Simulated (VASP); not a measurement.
# Zn3Se (P4/mmm) in VASP: single point with PBE

Aim: the single point of Zn3Se with PBE.

Program: VASP 6.6.1. These are calculated values, not measurements. Logs are shortened: lines on timing, memory, paths and dates and some standing lists are left out, and cuts for length are marked.

## Step 1: The cell of the first run

Symmetry: P4/mmm, No. 123, tetragonal system. The conventional cell has a = 4.388 Å, b = 4.388 Å, c = 3.709 Å, α = 90.00°, β = 90.00°, γ = 90.00°. Zn (site symmetry mmm) has 10 Zn at 2.87 to 3.71 Å and 4 Se at 2.87 Å within 3.8 Å. Zn (site symmetry 4/mmm) has 10 Zn at 2.87 to 3.71 Å and 4 Se at 3.10 Å within 3.8 Å. Within 3.8 Å of Se (site symmetry 4/mmm) lie 12 Zn at 2.87 to 3.10 Å and 2 Se at 3.71 Å.

## Step 2: Single point, PBE

Contents of INCAR:

```
SYSTEM = Zn3Se
PREC = Accurate
ENCUT = 500
EDIFF = 1E-6
ISMEAR = 0
SIGMA = 0.2
LREAL = .False.
LASPH = .True.
NELM = 120
ALGO = Normal
ISIF = 2
LWAVE = .False.
LCHARG = .False.
GGA = PE
NBANDS = 52
GGA_COMPAT = .False.
```

Contents of KPOINTS:

```
regular mesh
0
Gamma
  6 6 4
  0 0 0
```

Contents of POSCAR:

```
Zn3Se
1.0
    4.3881225264      0.0000000000      0.0000000000
    0.0000000000      4.3881225264      0.0000000000
    0.0000000000      0.0000000000      7.4172330363
Zn Se
6 2
Direct
    1.0000000000      0.5000000000      0.2500000000
    1.0000000000      0.5000000000      0.7500000000
    0.5000000000      0.0000000000      0.2500000000
    0.5000000000      0.0000000000      0.7500000000
    0.5000000000      0.5000000000      0.0000000000
    0.5000000000      0.5000000000      0.5000000000
    0.0000000000      0.0000000000      0.0000000000
    0.0000000000      0.0000000000      0.5000000000
```

Potentials or basis: VASP PAW PBE potentials, release 64 (Zn, Se).

Launch:

```bash
$ cat potpaw_PBE.64/Zn/POTCAR potpaw_PBE.64/Se/POTCAR > POTCAR
$ mpirun -np 1 vasp_std > vasp.out
```

OUTCAR:

```text
SYSTEM = Zn3Se
   PREC = Accurate
   ENCUT = 500
   EDIFF = 1E-6
   ISMEAR = 0
   LREAL = .False.
   LASPH = .True.
   NELM = 120
   ISIF = 2
   GGA = PE

 ion  position               nearest neighbor table
   1  0.000  0.500  0.250-   5 2.87   6 2.87   7 2.87   8 2.87   7 2.87   8 2.87   5 2.87   6 2.87

   2  0.000  0.500  0.750-   5 2.87   6 2.87   7 2.87   8 2.87   7 2.87   8 2.87   5 2.87   6 2.87

   3  0.500  0.000  0.250-   5 2.87   6 2.87   7 2.87   8 2.87   5 2.87   6 2.87   7 2.87   8 2.87

   4  0.500  0.000  0.750-   5 2.87   6 2.87   7 2.87   8 2.87   5 2.87   6 2.87   7 2.87   8 2.87

   5  0.500  0.500  0.000-   1 2.87   2 2.87   3 2.87   4 2.87   3 2.87   4 2.87   1 2.87   2 2.87

   6  0.500  0.500  0.500-   1 2.87   2 2.87   3 2.87   4 2.87   3 2.87   4 2.87   1 2.87   2 2.87

   7  0.000  0.000  0.000-   1 2.87   2 2.87   3 2.87   4 2.87   1 2.87   2 2.87   3 2.87   4 2.87

   8  0.000  0.000  0.500-   1 2.87   2 2.87   3 2.87   4 2.87   1 2.87   2 2.87   3 2.87   4 2.87

  LATTYP: Found a simple tetragonal cell.
 ALAT       =     4.3881225264
 C/A-ratio  =     1.6902976140

  Lattice vectors:

 A1 = (   4.3881225264,   0.0000000000,   0.0000000000)
 A2 = (   0.0000000000,   4.3881225264,   0.0000000000)
 A3 = (   0.0000000000,   0.0000000000,   7.4172330363)

Analysis of symmetry for initial positions (statically):
=====================================================================
 Subroutine PRICEL returns following result:

  LATTYP: Found a simple tetragonal cell.
 ALAT       =     4.3881225264
 C/A-ratio  =     0.8451488070

  Lattice vectors:

 A1 = (   4.3881225264,   0.0000000000,   0.0000000000)
 A2 = (   0.0000000000,   4.3881225264,   0.0000000000)
 A3 = (   0.0000000000,   0.0000000000,   3.7086165181)

   2 primitive cells build up your supercell.

 Routine SETGRP: Setting up the symmetry group for a
 simple tetragonal supercell.

 Subroutine GETGRP returns: Found 16 space group operations
 (whereof 16 operations were pure point group operations)
 out of a pool of 16 trial point group operations.

The static configuration has the point symmetry D_4h.

Analysis of symmetry for dynamics (positions and initial velocities):
=====================================================================
 Subroutine PRICEL returns following result:

  LATTYP: Found a simple tetragonal cell.
 ALAT       =     4.3881225264
 C/A-ratio  =     0.8451488070

  Lattice vectors:

 A1 = (   4.3881225264,   0.0000000000,   0.0000000000)
 A2 = (   0.0000000000,   4.3881225264,   0.0000000000)
 A3 = (   0.0000000000,   0.0000000000,   3.7086165181)

   2 primitive cells build up your supercell.

 Routine SETGRP: Setting up the symmetry group for a
 simple tetragonal supercell.

 Subroutine GETGRP returns: Found 16 space group operations
 (whereof 16 operations were pure point group operations)
 out of a pool of 16 trial point group operations.

The dynamic configuration has the point symmetry D_4h.

 Subroutine INISYM returns: Found 16 space group operations
 (whereof 16 operations are pure point group operations),
 and found     2 'primitive' translations

----------------------------------------------------------------------------------------

                                     Primitive cell

  volume of cell :      71.4117

  direct lattice vectors                    reciprocal lattice vectors
     4.388122526  0.000000000  0.000000000     0.227887894  0.000000000  0.000000000
     0.000000000  4.388122526  0.000000000     0.000000000  0.227887894  0.000000000
     0.000000000  0.000000000  3.708616518     0.000000000  0.000000000  0.269642330

  length of vectors
     4.388122526  4.388122526  3.708616518     0.227887894  0.227887894  0.269642330

  position of ions in fractional coordinates (direct lattice)
     0.000000000  0.500000000  0.500000000
     0.500000000  0.000000000  0.500000000
     0.500000000  0.500000000  0.000000000
     0.000000000  0.000000000  0.000000000

  ion indices of the primitive-cell ions
   primitive index   ion index
                 1           1
                 2           3
                 3           5
                 4           7

----------------------------------------------------------------------------------------

 KPOINTS: regular mesh

Automatic generation of k-mesh.
 Grid dimensions read from file:
 generate k-points for:    6    6    4

 Generating k-lattice:

  Cartesian coordinates                     Fractional coordinates (reciprocal lattice)
     0.037981316  0.000000000  0.000000000     0.166666667  0.000000000  0.000000000
     0.000000000  0.037981316  0.000000000     0.000000000  0.166666667  0.000000000
     0.000000000  0.000000000  0.033705291     0.000000000  0.000000000  0.250000000

  Length of vectors
     0.037981316  0.037981316  0.033705291

  Shift w.r.t. Gamma in fractional coordinates (k-lattice)
     0.000000000  0.000000000  0.000000000

 Subroutine IBZKPT returns following result:
 ===========================================

 Found     30 irreducible k-points:

 Following reciprocal coordinates:
            Coordinates               Weight
  0.000000  0.000000  0.000000      1.000000
  0.166667  0.000000  0.000000      4.000000
  0.333333  0.000000  0.000000      4.000000
  0.500000  0.000000  0.000000      2.000000
  0.166667  0.166667  0.000000      4.000000
  0.333333  0.166667  0.000000      8.000000
[... 16 lines left out ...]
  0.333333  0.000000  0.500000      4.000000
  0.500000  0.000000  0.500000      2.000000
 [... further k-points ...]
   k-points           NKPTS =     30   k-points in BZ     NKDIM =     30   number of bands    NBANDS=     52
   number of dos      NEDOS =    301   number of ions     NIONS =      8
   total plane-waves  NPLWV =  55296
   dimension x,y,z NGX =    32 NGY =   32 NGZ =   54
   dimension x,y,z NGXF=    64 NGYF=   64 NGZF=  108
   ions per type =               6   2
   NGX,Y,Z   is equivalent  to a cutoff of  12.12, 12.12, 12.10 a.u.
   NGXF,Y,Z  is equivalent  to a cutoff of  24.25, 24.25, 24.21 a.u.
 SYSTEM =  Zn3Se
   PREC   = accura    normal or accurate (medium, high low for compatibility)
   ISTART =      0    job   : 0-new  1-cont  2-samecut
   ICHARG =      2    charge: 1-file 2-atom 10-const
   ISPIN  =      1    spin polarized calculation?
   LNONCOLLINEAR =      F non collinear calculations
   LSORBIT =      F    spin-orbit coupling
   LASPH  =      T    aspherical Exc in radial PAW
   ENCUT  =  500.0 eV  36.75 Ry    6.06 a.u.   8.00  8.00 13.52*2*pi/ulx,y,z
   NELM   =    120;   NELMIN=  2; NELMDL= -5     # of ELM steps
   EDIFF  = 0.1E-05   stopping-criterion for ELM
   LREAL  =      F    real-space projection
   EDIFFG = 0.1E-04   stopping-criterion for IOM
   NSW    =      0    number of steps for IOM
   IBRION =     -1    ionic relax: 0-MD 1-quasi-New 2-CG
   NFREE  =      0    steps in history (QN), initial steepest desc. (CG)
   ISIF   =      2    stress and relaxation
   ISYM   =      2    0-nonsym 1-usesym 2-fastsym
   POTIM  = 0.5000    time-step for ionic-motion
   TEBEG  =    0.0;   TEEND  =   0.0 temperature during run
   PSTRESS=    0.0 pullay stress
   NELECT =      84.0000    total number of electrons
   NUPDOWN=      -1.0000    fix difference up-down
   EMIN   =  10.00;   EMAX   =-10.00  energy-range for DOS
   EFERMI =   0.00;   METHOD = LEGACY
   ISMEAR =     0;   SIGMA  =   0.20  broadening in eV -4-tet -1-fermi 0-gaus
   EFERMI_NEDOS =   21; number of points for ismear=-14 and -15
   IALGO  =     38    algorithm
   IMIX   =      4    mixing-type and parameters
     AMIX     =   0.40;   BMIX     =  1.00
     AMIX_MAG =   1.60;   BMIX_MAG =  1.00
  volume/ion in A,a.u.               =      17.85       120.48
  Fermi-wavevector in a.u.,A,eV,Ry     =   1.371623  2.591992 25.597319  1.881350
  Thomas-Fermi vector in A             =   2.497303
   LORBIT       =      0    0 simple, 1 ext, 2 COOP (PROOUT), +10 PAW based schemes
   GGA     = PE    functional components
   LHFCALC =     F    Hartree Fock is set to
   AEXX    =    0.0000 exact exchange contribution
   IVDW    =     0    specifies the selected vdW correction
   LEPSILON=     F    determine dielectric tensor
   LRPA    =     F    only Hartree local field effects (RPA)
 non-spin polarized calculation
 Gauss-broadening in eV      SIGMA  =   0.20
  energy-cutoff  :      500.00
  volume of cell :      142.82
 maximum number of plane-waves:      3656
   NGX = 17   NGY = 17   NGZ = 27

 number of electron      83.9999791 magnetization

 Free energy of the ion-electron system (eV)
  ---------------------------------------------------
  ext. energy  EPLUGINS =         0.00000000
  ---------------------------------------------------
  free energy    TOTEN  =       -12.65576021 eV

  energy without entropy =      -12.57955751  energy(sigma->0) =      -12.61765886

 E-fermi :   3.4556     XC(G=0): -10.8404

 val. band max:        3.4328065952   @ k =   0.5000   0.1667   0.0000
 cond. band min:       3.4576930850   @ k =   0.1667   0.0000   0.2500
 fundamental gap:      0.0248864899
 Fermi energy:         3.4556448309

 k-point     1 :       0.0000    0.0000    0.0000
  band No.  band energies     occupation
      1     -10.8417      2.00000
      2     -10.0987      2.00000
      3      -4.6480      2.00000
      4      -4.4742      2.00000
      5      -4.1344      2.00000
      6      -4.1344      2.00000
[... 44 lines left out ...]
     51       9.5144      0.00000
     52       9.5144      0.00000

 k-point     2 :       0.1667    0.0000    0.0000
  band No.  band energies     occupation
      1     -10.7636      2.00000
      2     -10.0589      2.00000
      3      -4.5293      2.00000
      4      -4.4356      2.00000
      5      -4.1379      2.00000
      6      -4.1244      2.00000
[... 44 lines left out ...]
     51       8.5207      0.00000
     52       8.5226      0.00000

 k-point     3 :       0.3333    0.0000    0.0000
  band No.  band energies     occupation
      1     -10.5929      2.00000
      2      -9.9761      2.00000
      3      -4.5743      2.00000
      4      -4.2752      2.00000
      5      -4.1863      2.00000
      6      -4.1483      2.00000
[... 44 lines left out ...]
     51       7.8257      0.00000
     52       8.5646      0.00000
[... 1046 lines left out ...]
 k-point    23 :       0.3333    0.0000    0.5000
  band No.  band energies     occupation
      1     -10.3113      2.00000
      2     -10.3113      2.00000
      3      -4.3154      2.00000
      4      -4.3154      2.00000
      5      -4.1278      2.00000
      6      -4.1278      2.00000
[... 44 lines left out ...]
     51       8.0191      0.00000
     52       8.0191      0.00000

 k-point    24 :       0.5000    0.0000    0.5000
  band No.  band energies     occupation
      1     -10.2383      2.00000
      2     -10.2383      2.00000
      3      -4.3860      2.00000
      4      -4.3860      2.00000
      5      -4.1017      2.00000
      6      -4.1017      2.00000
[... 44 lines left out ...]
     51       8.2410      0.00000
     52       8.2410      0.00000

 [... further k-points ...]
[... 5 lines left out ...]
  --------------------------------------------------------------------------------------
  -------------------------------------------------------------------------------------
  Total        0.0145075      0.0145075      0.7806308      0.0000000      0.0000000      0.0000000
  in kB        0.1627435      0.1627435      8.7570299      0.0000000      0.0000000      0.0000000
  external PRESSURE =       3.0275056 kB  Pullay stress =       0.0000000 kB

 VOLUME and BASIS-vectors are now :
 -----------------------------------------------------------------------------
  energy-cutoff  :      500.00
  volume of cell :      142.82
      direct lattice vectors                 reciprocal lattice vectors
     4.388122526  0.000000000  0.000000000     0.227887894  0.000000000  0.000000000
     0.000000000  4.388122526  0.000000000     0.000000000  0.227887894  0.000000000
     0.000000000  0.000000000  7.417233036     0.000000000  0.000000000  0.134821165

 POSITION                                       TOTAL-FORCE (eV/Angst)
 -----------------------------------------------------------------------------------
      0.00000      2.19406      1.85431         0.000000      0.000000      0.000000
      0.00000      2.19406      5.56292         0.000000      0.000000      0.000000
      2.19406      0.00000      1.85431        -0.000000     -0.000000      0.000000
      2.19406      0.00000      5.56292        -0.000000     -0.000000      0.000000
      2.19406      2.19406      0.00000         0.000000     -0.000000     -0.000000
      2.19406      2.19406      3.70862         0.000000     -0.000000     -0.000000
      0.00000      0.00000      0.00000         0.000000     -0.000000      0.000000
      0.00000      0.00000      3.70862         0.000000     -0.000000      0.000000
 -----------------------------------------------------------------------------------
    total drift:                                0.000000      0.000000     -0.000000

  FREE ENERGIE OF THE ION-ELECTRON SYSTEM (eV)
  ---------------------------------------------------
  free  energy   TOTEN  =       -12.6557602106 eV

  energy  without entropy=      -12.5795575083  energy(sigma->0) =      -12.61765886
```

Run time: 2.3 min. Hardware: 1 thread of Intel Xeon (Emerald Rapids), shared host; peak memory 0.31 GiB.

What came out:

| Property | Result |
| --- | --- |
| Free energy | -12.6558 eV |
| Pressure | 0.3 GPa |
| Band gap on the k mesh | zero (bands 42 and 43 overlap by 1.54 eV) |

The gap in the log of VASP goes by the Fermi energy; the results here count the filled bands.